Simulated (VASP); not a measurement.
# Al2InSb3 (an interface model) in VASP: a series of runs, part 2 of 2

VASP 6.6.1. The steps go on from the part before.

## 3. Single point, PBEsol

This run uses another cell than the first one, of 30.18 Å³/atom, 1.004 times its volume.

Contents of INCAR:

```
PREC     = Accurate       # precision mode
ENCUT    = 400            # plane-wave cutoff, eV
EDIFF    = 1E-6           # SCF threshold, eV
ISMEAR   = -1             # smearing method
SIGMA    = 0.05           # smearing width, eV
LREAL    = F              # projectors in reciprocal space
LASPH    = T              # aspherical terms in the spheres
NELM     = 120            # most SCF steps
ALGO     = Normal         # electronic algorithm
ISIF     = 2              # what is computed and relaxed
LWAVE    = F              # write WAVECAR
LCHARG   = F              # write CHGCAR
GGA      = PS             # functional
NBANDS   = 26             # bands
GGA_COMPAT= F
```

Contents of KPOINTS:

```
regular mesh
0
Gamma
  6 6 3
```

Contents of POSCAR:

```
Al2InSb3
1.0
    3.0786230000     -3.0786230000      0.0000000000
    0.0000000000      3.0786230000     -3.0786230000
    6.3689030000      6.3689030000      6.3689030000
In Sb Al
1 3 2
Direct
    0.0000000000      0.0000000000      0.0000000000
    0.0000000000      0.0000000000      0.2666160000
    0.3333330000      0.6666670000      0.5971800000
    0.6666670000      0.3333330000      0.9194360000
    0.3333330000      0.6666670000      0.3554880000
    0.6666670000      0.3333330000      0.6777440000
```

Potentials or basis: VASP PAW PBE potentials, release 64 (In_d, Sb, Al).

Started as:

```sh
$ cat potpaw_PBE.64/In_d/POTCAR potpaw_PBE.64/Sb/POTCAR potpaw_PBE.64/Al/POTCAR > POTCAR
$ mpirun -np 1 vasp_std > vasp.out
```

OUTCAR:

```text
PREC = Accurate
   ENCUT = 400
   EDIFF = 1E-6
   ISMEAR = -1
   LREAL = F
   LASPH = T
   NELM = 120
   ISIF = 2
   GGA = PS

 ion  position               nearest neighbor table
   1  0.000  0.000  0.000-   4 2.67   4 2.67   4 2.67   2 2.94
   2  0.000  0.000  0.267-   5 2.70   5 2.70   5 2.70   1 2.94
   3  0.333  0.667  0.597-   6 2.67   6 2.67   5 2.67   6 2.67
   4  0.667  0.333  0.919-   1 2.67   1 2.67   1 2.67   6 2.67
   5  0.333  0.667  0.355-   3 2.67   2 2.70   2 2.70   2 2.70
   6  0.667  0.333  0.678-   3 2.67   3 2.67   4 2.67   3 2.67

  LATTYP: Found a hexagonal cell.
 ALAT       =     4.3538304000
 C/A-ratio  =     2.5336916166

  Lattice vectors:

 A1 = (   3.0786230000,  -3.0786230000,   0.0000000000)
 A2 = (   0.0000000000,   3.0786230000,  -3.0786230000)
 A3 = (   6.3689030000,   6.3689030000,   6.3689030000)

Analysis of symmetry for initial positions (statically):
=====================================================================
 Subroutine PRICEL returns:
 Original cell was already a primitive cell.

 Routine SETGRP: Setting up the symmetry group for a
 hexagonal supercell.

 Subroutine GETGRP returns: Found  6 space group operations
 (whereof  6 operations were pure point group operations)
 out of a pool of 24 trial point group operations.

The static configuration has the point symmetry C_3v.

Analysis of symmetry for dynamics (positions and initial velocities):
=====================================================================
 Subroutine PRICEL returns:
 Original cell was already a primitive cell.

 Routine SETGRP: Setting up the symmetry group for a
 hexagonal supercell.

[... 119 lines left out ...]
   ISMEAR =    -1;   SIGMA  =   0.05  broadening in eV -4-tet -1-fermi 0-gaus
   EFERMI_NEDOS =   21; number of points for ismear=-14 and -15
   IALGO  =     38    algorithm
   IMIX   =      4    mixing-type and parameters
     AMIX     =   0.40;   BMIX     =  1.00
     AMIX_MAG =   1.60;   BMIX_MAG =  1.00
  volume/ion in A,a.u.               =      30.18       203.68
  Fermi-wavevector in a.u.,A,eV,Ry     =   0.937421  1.771469 11.956239  0.878759
  Thomas-Fermi vector in A             =   2.064531
   LORBIT       =      0    0 simple, 1 ext, 2 COOP (PROOUT), +10 PAW based schemes
   GGA     = PS    functional components
   LHFCALC =     F    Hartree Fock is set to
   AEXX    =    0.0000 exact exchange contribution
   IVDW    =     0    specifies the selected vdW correction
   LEPSILON=     F    determine dielectric tensor
   LRPA    =     F    only Hartree local field effects (RPA)
 non-spin polarized calculation
  energy-cutoff  :      400.00
  volume of cell :      181.09
 maximum number of plane-waves:      3315
   NGX = 15   NGY = 15   NGZ = 35

 number of electron      34.0000012 magnetization

 Free energy of the ion-electron system (eV)
  ---------------------------------------------------
  ext. energy  EPLUGINS =         0.00000000
  ---------------------------------------------------
  free energy    TOTEN  =       -25.12733281 eV

  energy without entropy =      -25.12732178  energy(sigma->0) =      -25.12732730

 E-fermi :   5.4444     XC(G=0):  -8.8813

 val. band max:        5.0307971721   @ k =   0.0000   0.0000   0.0000
 cond. band min:       5.8583829256   @ k =   0.0000   0.0000   0.0000
 fundamental gap:      0.8275857535
 Fermi energy:         5.4444421560

 k-point     1 :       0.0000    0.0000    0.0000
  band No.  band energies     occupation
      1      -9.6894      2.00000
      2      -9.6894      2.00000
      3      -9.6716      2.00000
      4      -9.5557      2.00000
      5      -9.5557      2.00000
      6      -6.0409      2.00000
[... 482 lines left out ...]
     25      10.4158      0.00000
     26      10.6702      0.00000

------------------------ aborting loop because EDIFF is reached ----------------------------------------

  FORCE on cell =-STRESS in cart. coord.  units (eV):
  Direction    XX          YY          ZZ          XY          YZ          ZX
  --------------------------------------------------------------------------------------
  -------------------------------------------------------------------------------------
  Total        2.1809159      2.1809159      2.1809159     -1.5804005     -1.5804005     -1.5804005
  in kB       19.2952581     19.2952581     19.2952581    -13.9823067    -13.9823067    -13.9823067
  external PRESSURE =      19.2952581 kB  Pullay stress =       0.0000000 kB

 VOLUME and BASIS-vectors are now :
 -----------------------------------------------------------------------------
  energy-cutoff  :      400.00
  volume of cell :      181.09
      direct lattice vectors                 reciprocal lattice vectors
     3.078623000 -3.078623000  0.000000000     0.216547030 -0.108273515 -0.108273515
     0.000000000  3.078623000 -3.078623000     0.108273515  0.108273515 -0.216547030
     6.368903000  6.368903000  6.368903000     0.052337637  0.052337637  0.052337637

 POSITION                                       TOTAL-FORCE (eV/Angst)
 -----------------------------------------------------------------------------------
      0.00000      0.00000      0.00000         0.780818      0.780818      0.780818
      1.69805      1.69805      1.69805        -0.018340     -0.018340     -0.018340
      4.82959      4.82959      1.75097         0.022259      0.022259      0.022259
      7.90822      4.82959      4.82959        -0.475183     -0.475183     -0.475183
      3.29028      3.29028      0.21165        -0.286926     -0.286926     -0.286926
      6.36890      3.29028      3.29028        -0.022628     -0.022628     -0.022628
 -----------------------------------------------------------------------------------
    total drift:                               -0.000326     -0.000570     -0.000326

  FREE ENERGIE OF THE ION-ELECTRON SYSTEM (eV)
  ---------------------------------------------------
  free  energy   TOTEN  =       -25.1273328143 eV

  energy  without entropy=      -25.1273217803  energy(sigma->0) =      -25.12732730
```

OSZICAR:

```text
N       E                     dE             d eps       ncg     rms          rms(c)
DAV:   1     0.181238150535E+03    0.18124E+03   -0.10853E+04   884   0.913E+02
DAV:   2    -0.975909766112E+01   -0.19100E+03   -0.18227E+03   998   0.232E+02
DAV:   3    -0.250612827810E+02   -0.15302E+02   -0.15095E+02  1122   0.750E+01
DAV:   4    -0.255453777255E+02   -0.48409E+00   -0.48328E+00  1112   0.159E+01
DAV:   5    -0.255717984240E+02   -0.26421E-01   -0.26418E-01  1394   0.337E+00    0.667E+00
DAV:   6    -0.252262360365E+02    0.34556E+00   -0.40342E-01  1270   0.722E+00    0.402E+00
DAV:   7    -0.251296665767E+02    0.96569E-01   -0.35192E-01  1206   0.401E+00    0.746E-01
DAV:   8    -0.251265141736E+02    0.31524E-02   -0.38856E-02  1228   0.186E+00    0.599E-01
DAV:   9    -0.251269013778E+02   -0.38720E-03   -0.23971E-03  1096   0.271E-01    0.383E-01
DAV:  10    -0.251272538770E+02   -0.35250E-03   -0.30557E-04  1178   0.110E-01    0.120E-01
DAV:  11    -0.251273279410E+02   -0.74064E-04   -0.15711E-04  1212   0.106E-01    0.389E-02
DAV:  12    -0.251273289147E+02   -0.97371E-06   -0.15001E-05  1130   0.255E-02    0.202E-02
DAV:  13    -0.251273330100E+02   -0.40953E-05   -0.71192E-06  1036   0.151E-02    0.817E-03
DAV:  14    -0.251273328143E+02    0.19569E-06   -0.40504E-07   714   0.529E-03
   1 F= -.25127333E+02 E0= -.25127327E+02  d E =-.110340E-04
```

Run time: 2.1 min. Hardware: 1 thread of Intel Xeon 8259CL, shared host; peak memory 0.25 GiB.

Results:

| Property | Result |
| --- | --- |
| Free energy | -25.1273 eV |
| Pressure | 1.9 GPa |
| Largest force | 1.352 eV/Å |
| Band gap on the k mesh | 0.83 eV, direct |

Forces in eV/Å, atoms in the order of the input:
```
In   0.781  0.781  0.781
Sb  -0.018 -0.018 -0.018
Sb   0.022  0.022  0.022
Sb  -0.475 -0.475 -0.475
Al  -0.287 -0.287 -0.287
Al  -0.023 -0.023 -0.023
```

Caveat: the PAW data sets were made with another functional, which shifts forces and pressure a little; spin-orbit coupling is left out, which moves the levels of the heavy elements.
